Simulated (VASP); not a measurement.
# NiCl4 in VASP: single point with PBE

Aim: the single point of NiCl4 with PBE.

All numbers are computed with VASP 6.6.1; they aren't measurements. Logs are shortened: lines on timing, memory, paths and dates and some standing lists are left out, and cuts for length are marked.

## (1) The cell of the first run

The cell holds a disordered packing, 10 atoms: a = 6.490 Å, b = 5.613 Å, c = 7.647 Å, α = 93.26°, β = 68.10°, γ = 97.47°.

## (2) Single point, PBE, collinear spin, antiferromagnetic start

Input file INCAR:

```
  PREC = Accurate
  ENCUT = 520
  EDIFF = 1E-7
  ISMEAR = -1
  SIGMA = 0.1
  LREAL = F
  LASPH = T
  NELM = 150
  ALGO = Normal
  ISIF = 2
  LWAVE = F
  LCHARG = T
  ISPIN = 2
  MAGMOM = 0 0 0 0 0 0 0 0 2 -2
  LORBIT = 11
  LMAXMIX = 4
  GGA = PE
  LELF = T
  LVHAR = T
  NBANDS = 53
```

Input file KPOINTS:

```
Automatic mesh
0
Gamma
  3 3 3
  0 0.5 0.5
```

Input file POSCAR:

```
NiCl4
1.0
    6.1762630000      1.0552100000      1.6919720000
   -1.7001720000      5.3484920000      0.0733050000
    0.9630520000     -0.2539360000      7.5820570000
Cl Ni
8 2
Direct
    0.4646270000      0.4801220000      0.7990270000
    0.6593790000      0.0595400000      0.7826800000
    0.1144550000      0.1617320000      0.5314890000
    0.3184430000      0.2097720000      0.1334330000
    0.8558110000      0.3632160000      0.3272120000
    0.1196760000      0.7400400000      0.0603310000
    0.4301750000      0.6204700000      0.4842750000
    0.0159440000      0.2286650000      0.9308880000
    0.5826690000      0.7455810000      0.1047480000
    0.9568060000      0.6564970000      0.7099000000
```

Potentials or basis: VASP PAW PBE potentials, release 64 (Cl, Ni).

Launch:

```bash
$ cat potpaw_PBE.64/Cl/POTCAR potpaw_PBE.64/Ni/POTCAR > POTCAR
$ mpirun -np 1 vasp_std > vasp.out
```

OUTCAR:

```text
PREC = Accurate
   ENCUT = 520
   EDIFF = 1E-7
   ISMEAR = -1
   LREAL = F
   LASPH = T
   NELM = 150
   ISIF = 2
   ISPIN = 2
   LORBIT = 11
   GGA = PE

 ion  position               nearest neighbor table
   1  0.465  0.480  0.799-
   2  0.659  0.060  0.783-
   3  0.114  0.162  0.531-
   4  0.318  0.210  0.133-
   5  0.856  0.363  0.327-
   6  0.120  0.740  0.060-
   7  0.430  0.620  0.484-   9 2.79
   8  0.016  0.229  0.931-
   9  0.583  0.746  0.105-   7 2.79
  10  0.957  0.656  0.710-

  LATTYP: Found a triclinic cell.
 ALAT       =     9.7396775186
 B/A-ratio  =     1.4592752625
 C/A-ratio  =     0.5762709499
 COS(alpha) =     0.0018371608
 COS(beta)  =     0.6209007740
 COS(gamma) =     0.7122572754

  Lattice vectors:

 A1 = (   2.6632240000,  -5.6024280000,   7.5087520000)
 A2 = (  -4.2501590000,  -1.5630820000,  13.4721420000)
 A3 = (   1.7001720000,  -5.3484920000,  -0.0733050000)

Analysis of symmetry for initial positions (statically):
=====================================================================
 Subroutine PRICEL returns:
 Original cell was already a primitive cell.

 Routine SETGRP: Setting up the symmetry group for a
 triclinic supercell.

 Subroutine GETGRP returns: Found  1 space group operations
 (whereof  1 operations were pure point group operations)
 out of a pool of  2 trial point group operations.

The static configuration has the point symmetry C_1 .

Analysis of symmetry for dynamics (positions and initial velocities):
=====================================================================
 Subroutine PRICEL returns:
 Original cell was already a primitive cell.

 Routine SETGRP: Setting up the symmetry group for a
 triclinic supercell.

 Subroutine GETGRP returns: Found  1 space group operations
 (whereof  1 operations were pure point group operations)
 out of a pool of  2 trial point group operations.

The dynamic configuration has the point symmetry C_1 .

Analysis of structural, dynamic, and magnetic symmetry:
=====================================================================
 Subroutine PRICEL returns:
 Original cell was already a primitive cell.

 Routine SETGRP: Setting up the symmetry group for a
 triclinic supercell.

 Subroutine GETGRP returns: Found  1 space group operations
 (whereof  1 operations were pure point group operations)
 out of a pool of  2 trial point group operations.

The overall configuration has the point symmetry C_1 .

 Subroutine INISYM returns: Found  1 space group operations
 (whereof  1 operations are pure point group operations),
 and found     1 'primitive' translations

----------------------------------------------------------------------------------------

                                     Primitive cell

  volume of cell :     256.2707

  direct lattice vectors                    reciprocal lattice vectors
     6.176263000  1.055210000  1.691972000     0.158313818  0.050576986 -0.018414676
    -1.700172000  5.348492000  0.073305000    -0.032896138  0.176373377  0.010085422
     0.963052000 -0.253936000  7.582057000    -0.035010433 -0.012991711  0.135902144

  length of vectors
     6.490181973  5.612693215  7.647191707     0.167213626  0.179698191  0.140939376

  position of ions in fractional coordinates (direct lattice)
     0.464627000  0.480122000  0.799027000
     0.659379000  0.059540000  0.782680000
     0.114455000  0.161732000  0.531489000
     0.318443000  0.209772000  0.133433000
     0.855811000  0.363216000  0.327212000
     0.119676000  0.740040000  0.060331000
     0.430175000  0.620470000  0.484275000
     0.015944000  0.228665000  0.930888000
     0.582669000  0.745581000  0.104748000
     0.956806000  0.656497000  0.709900000

  ion indices of the primitive-cell ions
   primitive index   ion index
                 1           1
                 2           2
                 3           3
                 4           4
                 5           5
                 6           6
                 7           7
                 8           8
                 9           9
                10          10

----------------------------------------------------------------------------------------

 KPOINTS: Automatic mesh

Automatic generation of k-mesh.
 Grid dimensions read from file:
 generate k-points for:    3    3    3

 Generating k-lattice:

  Cartesian coordinates                     Fractional coordinates (reciprocal lattice)
     0.052771273  0.016858995 -0.006138225     0.333333333 -0.000000000  0.000000000
    -0.010965379  0.058791126  0.003361807     0.000000000  0.333333333  0.000000000
    -0.011670144 -0.004330570  0.045300715     0.000000000 -0.000000000  0.333333333

  Length of vectors
     0.055737875  0.059899397  0.046979792

  Shift w.r.t. Gamma in fractional coordinates (k-lattice)
     0.000000000  0.500000000  0.500000000

 Subroutine IBZKPT returns following result:
 ===========================================

 Found     14 irreducible k-points:

 Following reciprocal coordinates:
            Coordinates               Weight
 -0.000000  0.166667  0.166667      2.000000
  0.333333  0.166667  0.166667      2.000000
 -0.333333  0.166667  0.166667      2.000000
  0.000000  0.500000  0.166667      2.000000
  0.333333  0.500000  0.166667      2.000000
 -0.333333  0.500000  0.166667      2.000000
 -0.000000 -0.166667  0.166667      2.000000
  0.333333 -0.166667  0.166667      2.000000
 -0.333333 -0.166667  0.166667      2.000000
  0.000000  0.166667  0.500000      2.000000
  0.333333  0.166667  0.500000      2.000000
 -0.333333  0.166667  0.500000      2.000000
 -0.000000  0.500000  0.500000      1.000000
  0.333333  0.500000  0.500000      2.000000
   k-points           NKPTS =     14   k-points in BZ     NKDIM =     14   number of bands    NBANDS=     53
   number of dos      NEDOS =    301   number of ions     NIONS =     10
   total plane-waves  NPLWV = 120960
   dimension x,y,z NGX =    48 NGY =   42 NGZ =   60
   dimension x,y,z NGXF=    96 NGYF=   84 NGZF=  120
   ions per type =               8   2
   NGX,Y,Z   is equivalent  to a cutoff of  12.30, 12.44, 13.04 a.u.
   NGXF,Y,Z  is equivalent  to a cutoff of  24.59, 24.88, 26.09 a.u.
 SYSTEM =  unknown system
   PREC   = accura    normal or accurate (medium, high low for compatibility)
   ISTART =      0    job   : 0-new  1-cont  2-samecut
   ICHARG =      2    charge: 1-file 2-atom 10-const
   ISPIN  =      2    spin polarized calculation?
   LNONCOLLINEAR =      F non collinear calculations
   LSORBIT =      F    spin-orbit coupling
   LASPH  =      T    aspherical Exc in radial PAW
   ENCUT  =  520.0 eV  38.22 Ry    6.18 a.u.  12.07 10.44 14.22*2*pi/ulx,y,z
   NELM   =    150;   NELMIN=  2; NELMDL= -5     # of ELM steps
   EDIFF  = 0.1E-06   stopping-criterion for ELM
   LREAL  =      F    real-space projection
   EDIFFG = 0.1E-05   stopping-criterion for IOM
   NSW    =      0    number of steps for IOM
   IBRION =     -1    ionic relax: 0-MD 1-quasi-New 2-CG
   NFREE  =      0    steps in history (QN), initial steepest desc. (CG)
   ISIF   =      2    stress and relaxation
   ISYM   =      2    0-nonsym 1-usesym 2-fastsym
   POTIM  = 0.5000    time-step for ionic-motion
   TEBEG  =    0.0;   TEEND  =   0.0 temperature during run
   PSTRESS=    0.0 pullay stress
   NELECT =      76.0000    total number of electrons
   NUPDOWN=      -1.0000    fix difference up-down
   EMIN   =  10.00;   EMAX   =-10.00  energy-range for DOS
   EFERMI =   0.00;   METHOD = LEGACY
   ISMEAR =    -1;   SIGMA  =   0.10  broadening in eV -4-tet -1-fermi 0-gaus
   EFERMI_NEDOS =   21; number of points for ismear=-14 and -15
   IALGO  =     38    algorithm
   IMIX   =      4    mixing-type and parameters
     AMIX     =   0.40;   BMIX     =  1.00
     AMIX_MAG =   1.60;   BMIX_MAG =  1.00
  volume/ion in A,a.u.               =      25.63       172.94
  Fermi-wavevector in a.u.,A,eV,Ry     =   1.091725  2.063060 16.216273  1.191862
  Thomas-Fermi vector in A             =   2.227976
   LORBIT       =     11    0 simple, 1 ext, 2 COOP (PROOUT), +10 PAW based schemes
   GGA     = PE    functional components
   LHFCALC =     F    Hartree Fock is set to
   AEXX    =    0.0000 exact exchange contribution
   IVDW    =     0    specifies the selected vdW correction
   LEPSILON=     F    determine dielectric tensor
   LRPA    =     F    only Hartree local field effects (RPA)
 spin polarized calculation
  energy-cutoff  :      520.00
  volume of cell :      256.27
 maximum number of plane-waves:      6916
   NGX = 25   NGY = 21   NGZ = 29

 number of electron      75.9999998 magnetization       0.0264421

 number of electron      75.9999999 magnetization      -0.3803431

 Free energy of the ion-electron system (eV)
  ---------------------------------------------------
  ext. energy  EPLUGINS =         0.00000000
  ---------------------------------------------------
  free energy    TOTEN  =       -18.07693986 eV

  energy without entropy =      -17.47421512  energy(sigma->0) =      -17.77557749

 E-fermi :   0.7313     XC(G=0):  -8.4538

 val. band max:        0.7238069165   @ k =  -0.0000  -0.1667   0.1667
 cond. band min:       0.7366181304   @ k =   0.0000   0.5000   0.1667
 fundamental gap:      0.0128112139
 Fermi energy:         0.7312711975

 spin component 1

 k-point     1 :      -0.0000    0.1667    0.1667
  band No.  band energies     occupation
      1     -14.3721      1.00000
      2     -13.5229      1.00000
      3     -13.3022      1.00000
      4     -13.1142      1.00000
      5     -12.9106      1.00000
      6     -12.7083      1.00000
[... 42 lines left out ...]
     49       8.1414      0.00000
     50       9.1754      0.00000
[... 687 lines left out ...]
     49       8.0218      0.00000
     50       9.2794      0.00000
 Fermi energy:         0.7312711975

 spin component 2

 k-point     1 :      -0.0000    0.1667    0.1667
  band No.  band energies     occupation
      1     -14.4278      1.00000
      2     -13.5717      1.00000
      3     -13.3656      1.00000
      4     -13.1515      1.00000
      5     -12.9501      1.00000
      6     -12.7407      1.00000
[... 42 lines left out ...]
     49       8.1742      0.00000
     50       9.1623      0.00000
[... 687 lines left out ...]
     49       8.0550      0.00000
     50       9.2586      0.00000
 [bands above 50 left out]

------------------------ aborting loop because EDIFF is reached ----------------------------------------

  FORCE on cell =-STRESS in cart. coord.  units (eV):
  Direction    XX          YY          ZZ          XY          YZ          ZX
  --------------------------------------------------------------------------------------
  -------------------------------------------------------------------------------------
  Total       -2.8249825     -2.0318257     -7.3293957      0.2999901      1.9691369      0.1593697
  in kB      -17.6614948    -12.7027615    -45.8226152      1.8755070     12.3108375      0.9963627
  external PRESSURE =     -25.3956238 kB  Pullay stress =       0.0000000 kB

 VOLUME and BASIS-vectors are now :
 -----------------------------------------------------------------------------
  energy-cutoff  :      520.00
  volume of cell :      256.27
      direct lattice vectors                 reciprocal lattice vectors
     6.176263000  1.055210000  1.691972000     0.158313818  0.050576986 -0.018414676
    -1.700172000  5.348492000  0.073305000    -0.032896138  0.176373377  0.010085422
     0.963052000 -0.253936000  7.582057000    -0.035010433 -0.012991711  0.135902144

 POSITION                                       TOTAL-FORCE (eV/Angst)
 -----------------------------------------------------------------------------------
      2.82287      2.85531      6.87960         1.437600      0.651188      0.508031
      4.72503      0.81548      7.05434         0.490837     -1.132902      0.509745
      0.94378      0.85083      4.23529         0.087813     -0.652354      0.058219
      1.73864      1.42410      1.56587         0.575593      0.168768      0.904321
      4.98331      2.76263      3.95557        -0.172104      0.030540      0.067002
     -0.46094      4.06906      0.71417        -0.661767      0.067822     -0.101765
      2.06835      3.64953      4.44513        -0.706374      0.838350     -1.105086
      0.60620      1.00345      7.10178        -0.715779      0.141796     -0.663446
      2.43198      4.57597      1.83472        -0.574601     -0.179332     -0.072502
      5.47700      4.34063      7.04952         0.238781      0.066124     -0.104519
 -----------------------------------------------------------------------------------
    total drift:                               -0.000156      0.000082      0.000247

  FREE ENERGIE OF THE ION-ELECTRON SYSTEM (eV)
  ---------------------------------------------------
  free  energy   TOTEN  =       -18.0769398635 eV

  energy  without entropy=      -17.4742151207  energy(sigma->0) =      -17.77557749

 total charge

# of ion       s       p       d       tot
------------------------------------------
    1        1.641   3.297   0.000   4.938
    2        1.633   3.329   0.000   4.963
    3        1.635   3.296   0.000   4.932
    4        1.639   3.289   0.000   4.928
    5        1.628   3.331   0.000   4.959
    6        1.628   3.341   0.000   4.969
    7        1.621   3.360   0.000   4.982
    8        1.635   3.315   0.000   4.950
    9        0.185   0.077   8.260   8.523
   10        0.177   0.076   8.255   8.508
--------------------------------------------------
tot         13.424  26.713  16.515  56.652

 magnetization (x)

# of ion       s       p       d       tot
------------------------------------------
    1       -0.001  -0.070   0.000  -0.071
    2       -0.001  -0.057   0.000  -0.058
    3       -0.001  -0.058   0.000  -0.059
    4        0.000   0.017   0.000   0.017
    5       -0.001  -0.052   0.000  -0.053
    6        0.002   0.069   0.000   0.071
    7       -0.001  -0.043   0.000  -0.044
    8       -0.003  -0.105   0.000  -0.107
    9        0.017   0.002   1.241   1.260
   10       -0.011  -0.002  -1.267  -1.279
--------------------------------------------------
tot         -0.000  -0.298  -0.026  -0.324
```

Wall time 37 min (1 thread of AMD EPYC (Zen 3), shared host); peak memory 0.57 GiB.

Results:

- Free energy: -18.0769 eV
- Pressure: -2.5 GPa
- Largest force: 1.658 eV/Å
- Net moment: -0.38 μB per cell
- Site moments: Cl -0.07, -0.06, +0.02, -0.05, +0.07, -0.04, -0.11 (each value once); Ni +1.26, -1.28 μB
- Valence electrons inside the program's atomic spheres: Cl 4.94, 4.96, 4.93, 4.97, 4.98, 4.95 (each value once); Ni 8.52, 8.51

Forces in eV/Å, atoms in the order of the input:
```
Cl   1.438  0.651  0.508
Cl   0.491 -1.133  0.510
Cl   0.088 -0.652  0.058
Cl   0.576  0.169  0.904
Cl  -0.172  0.031  0.067
Cl  -0.662  0.068 -0.102
Cl  -0.706  0.838 -1.105
Cl  -0.716  0.142 -0.663
Ni  -0.575 -0.179 -0.073
Ni   0.239  0.066 -0.105
```

Stress tensor (GPa, compression positive):
```
-1.77  0.19  0.10
 0.19 -1.27  1.23
 0.10  1.23 -4.58
```

Caveat: the k points lie up to 0.38 Å⁻¹ apart; semilocal functionals often make such compounds metallic where correlation or magnetic order opens a gap, which also shifts bond lengths. With open d or f shells a metallic result of PBE can be an artefact of self-interaction; +U or a hybrid may open a gap.
